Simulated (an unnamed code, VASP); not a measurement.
**One calculation of KV, two programs**

Contents of INCAR:

```
PREC = Accurate
ENCUT = 600
EDIFF = 1E-6
ISMEAR = 0
SIGMA = 0.1
LREAL = False
LASPH = True
NELM = 150
ALGO = Normal
ISIF = 3
LWAVE = False
LCHARG = False
ISPIN = 2
MAGMOM = 0.15 0.15 3.66 3.66
LORBIT = 11
LMAXMIX = 4
GGA = PE
IBRION = 2
NSW = 90
EDIFFG = -0.04
```

The input KPOINTS:

```
Automatic mesh
0
Gamma
  4 4 4
```

The input POSCAR:

```
KV
1.0
    0.0000000000      3.7623649887      3.7623649887
    3.7623649887      0.0000000000      3.7623649887
    3.7623649887      3.7623649887      0.0000000000
K V
2 2
Direct
    0.5000000000      0.5000000000      0.5000000000
    0.7500000000      0.7500000000      0.7500000000
    0.0000000000      0.0000000000      0.0000000000
    0.2500000000      0.2500000000      0.2500000000
```

Input for the unnamed code:

```yaml
crystal:
  lattice:
    - [0.0, 3.7623649887, 3.7623649887]
    - [3.7623649887, 0.0, 3.7623649887]
    - [3.7623649887, 3.7623649887, 0.0]
  atoms:
    - { symbol: K, position: [0.5, 0.5, 0.5], spin: 0.15 }
    - { symbol: K, position: [0.75, 0.75, 0.75], spin: 0.15 }
    - { symbol: V, position: [0.0, 0.0, 0.0], spin: 3.66 }
    - { symbol: V, position: [0.25, 0.25, 0.25], spin: 3.66 }
basis:
  ecutwfc: 420
kpoints:
  mp_grid: { grid: [4, 4, 4] }
hamiltonian:
  xc: pbe
scf:
  occupations: { method: gaussian, width: 0.1 }
  lower_state_search: "off"
output:
  forces: true
  stress: true
  eigenvalues: true
  populations: true
magnetization:
  spin_polarized: true
relax:
  adjacent_minimum: "off"
  f_tol: 0.04
  max_steps: 70
  cell: { stress_tol: 0.4 }
```

Alike in both runs: task relaxation of cell and atoms; functional PBE; k mesh 4 × 4 × 4; occupations gaussian, width 0.1 eV; collinear spin.

```csv
,VASP,unnamed code
version,VASP 6.6.1,unnamed code
potentials or method,"VASP PAW PBE potentials, release 64 (K_sv, V_sv), cutoff 600 eV","scalar-relativistic, plane waves, PAW"
valence electrons in the cell,44,44
```

The unnamed code gave:

```
gap on the k mesh at the Fermi level, each at its own relaxed structure (eV)  : none
net moment per atom (μB)                                                      : 2.13
size of the moment on the site where the two differ most (μB)                 : 3.45
relaxed volume (Å³/atom)                                                      : 31.60
relaxed length of the cell vector where the two differ most in proportion (Å) : 5.633
```

Which values does VASP return?

gap on the k mesh at the Fermi level, each at its own relaxed structure (eV): none; net moment per atom (μB): 2.13; size of the moment on the site where the two differ most (μB): 3.05; relaxed volume (Å³/atom): 32.25; relaxed length of the cell vector where the two differ most in proportion (Å): 5.672.

Site moments also hang on the region over which each program counts them. A gap of «none» marks a metal or a gap that the smearing closes.

The k mesh is coarse, so the values compare programs but aren't converged. Noted on VASP's run: the volume moved by over 15 %.

Run times:

|  | unnamed code | VASP |
| --- | --- | --- |
| wall time | 14 s | not given |
| run on | 1 thread | 1 core |
| processor | Arm Neoverse V2 | AMD EPYC 7R13 (Zen 3) |
| launch command | `dft run input.yaml --threads 1 --pin off --max-ram 2560MiB --backend cpu --events-out ev --progress --plain --runs-dir out` | `mpirun -np 1 vasp_std > vasp.out` |

Each run was timed once on a shared host, so it is rough. The unnamed code's time covers its whole relaxation, of 4 steps. The unnamed code was a development build.
